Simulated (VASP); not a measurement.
Fe, 2 atoms in the cell. The structure is cubic, space group Fd-3m (No. 227). The conventional cell has a = 4.840 Å, b = 4.840 Å, c = 4.840 Å, α = 90.00°, β = 90.00°, γ = 90.00°. Fe (site symmetry -43m) has 4 Fe at 2.10 Å within 2.8 Å.  This cell differs from its parent crystal: volume scaled by 0.98.

| Property | Result |
| --- | --- |
| Program | VASP 6.6.1 |
| Task | single point |
| Functional | PBE |
| Potentials or basis | VASP PAW PBE potentials, release 64 (Fe) |
| Cutoff | 520 eV |
| k mesh | 13 × 13 × 13 |
| Occupations | fermi-dirac, width 0.03 eV |
| Spin | collinear spin, ferromagnetic start |
| Starting moments | [3.0, 3.0] μB |
| Dipole correction | no |
| Further INCAR settings | ALGO = Normal; EDIFF = 1e-07; NBANDS = 19 |

Potentials or basis: VASP PAW PBE potentials, release 64 (Fe).

Command:

```bash
$ cat potpaw_PBE.64/Fe/POTCAR > POTCAR
$ mpirun -np 1 vasp_std > vasp.out
```

Hardware: 1 thread of Intel(R) Xeon(R) Platinum 8259CL CPU @ 2.50GHz (Skylake/Cascade Lake) (shared host).

Q: Estimate the wall time of this run.

A: It took 2.1 min on 1 thread of Intel(R) Xeon(R) Platinum 8259CL CPU @ 2.50GHz (Skylake/Cascade Lake) (shared host), peak memory 0.21 GiB. Counts: scf iterations 16, k points 84.
